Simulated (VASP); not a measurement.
Set up this calculation in VASP 6.6.1, as the native input.

```yaml
Task: relaxation of cell and atoms
Functional: PBE
Potentials_or_basis: VASP PAW PBE potentials, release 64 (Nd_3, S), 4f in core
Cutoff: 500 eV
k_mesh: 8 × 8 × 8
Occupations: gaussian, width 0.1 eV
Spin: no spin polarisation
Dipole_correction: no
Further_INCAR_settings: ALGO = Normal; EDIFF = 1e-07; IBRION = 2; EDIFFG = -0.01; NSW = 100; ISIF = 3
```

The structure of Nd4S lies in POSCAR:

```
Nd4S
1.0
   -3.3909227337      3.3909227337      3.3909227337
    3.3909227337     -3.3909227337      3.3909227337
    3.3909227337      3.3909227337     -3.3909227337
Nd S
4 1
Direct
    0.5000000000      0.5000000000      0.5000000000
    0.5000000000      0.0000000000      0.0000000000
    0.0000000000      0.0000000000      0.5000000000
    0.0000000000      0.5000000000      0.0000000000
    0.0000000000      0.0000000000      0.0000000000
```

The cell was generated, and may not be a known phase.

The input as run:

INCAR

```
PREC = Accurate ; ENCUT = 500
EDIFF = 1E-7 ; ISMEAR = 0
SIGMA = 0.1 ; LREAL = F
LASPH = T ; NELM = 200
ALGO = Normal ; ISIF = 3
LWAVE = F ; LCHARG = F
GGA = PE ; IBRION = 2
NSW = 100 ; EDIFFG = -0.01
GGA_COMPAT = F ; NELMIN = 4
LMAXMIX = 6
```

KPOINTS

```
Automatic mesh
0
Gamma
  8 8 8
```

Potentials or basis: VASP PAW PBE potentials, release 64 (Nd_3, S), 4f in core.

The run is started by

```bash
$ cat potpaw_PBE.64/Nd_3/POTCAR potpaw_PBE.64/S/POTCAR > POTCAR
$ mpirun -np 1 vasp_std > vasp.out
```

It gave:

* Relaxed volume: 31.39 Å³/atom
* Relaxed cell: a = 5.886 Å, b = 5.886 Å, c = 5.886 Å, α = 109.47°, β = 109.47°, γ = 109.47°
* Space group after relaxing (to 0.1 Å): Im-3m (No. 229)
* Energy gained by relaxing: 0.2 meV/atom
* Ionic steps: 3
* Pressure after relaxing: 0.0 GPa
* Band gap on the k mesh: zero (bands 25 and 26 overlap by 0.83 eV)

Caveat: spin-orbit coupling is left out, which moves the levels of the heavy elements; the 4f electrons are frozen in the core, so they carry no moment and show no levels; the run has no spin polarisation.

Wall time 3.8 min on 1 thread of Intel(R) Xeon(R) 6975P-C (Granite Rapids) (shared host), peak memory 0.39 GiB.
